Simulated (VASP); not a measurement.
HfOs, 2 atoms in the cell. Symmetry: R3m, No. 160, trigonal system. Conventional cell: a = 4.581 Å, b = 4.581 Å, c = 5.610 Å, α = 90.00°, β = 90.00°, γ = 120.00°. Hf (site symmetry 3m) has 1 Os at 1.63 Å within 2.2 Å. Within 2.2 Å of Os (site symmetry 3m) lie 1 Hf at 1.63 Å.  This cell differs from its parent crystal: shortest bond scaled by 0.58.

```yaml
Program: VASP 6.6.1
Task: single point
Functional: PBEsol
Potentials_or_basis: VASP PAW PBE potentials, release 64 (Hf_pv, Os)
Cutoff: 520 eV
k_mesh: 9 × 9 × 9
Occupations: fermi-dirac, width 0.05 eV
Spin: no spin polarisation
Dipole_correction: no
Further_INCAR_settings: ALGO = Normal; EDIFF = 1e-06; NBANDS = 16
```

Potentials or basis: VASP PAW PBE potentials, release 64 (Hf_pv, Os).

The run is started by

```sh
$ cat potpaw_PBE.64/Hf_pv/POTCAR potpaw_PBE.64/Os/POTCAR > POTCAR
$ mpirun -np 1 vasp_std > vasp.out
```

Hardware: 1 thread of Intel(R) Xeon(R) Platinum 8488C (Sapphire Rapids), on a shared host.

How long does it take, and how much memory?

It took 14 s on 1 thread of Intel(R) Xeon(R) Platinum 8488C (Sapphire Rapids), with other jobs on the host, peak memory 0.17 GiB. Counts: scf iterations 13, k points 85.
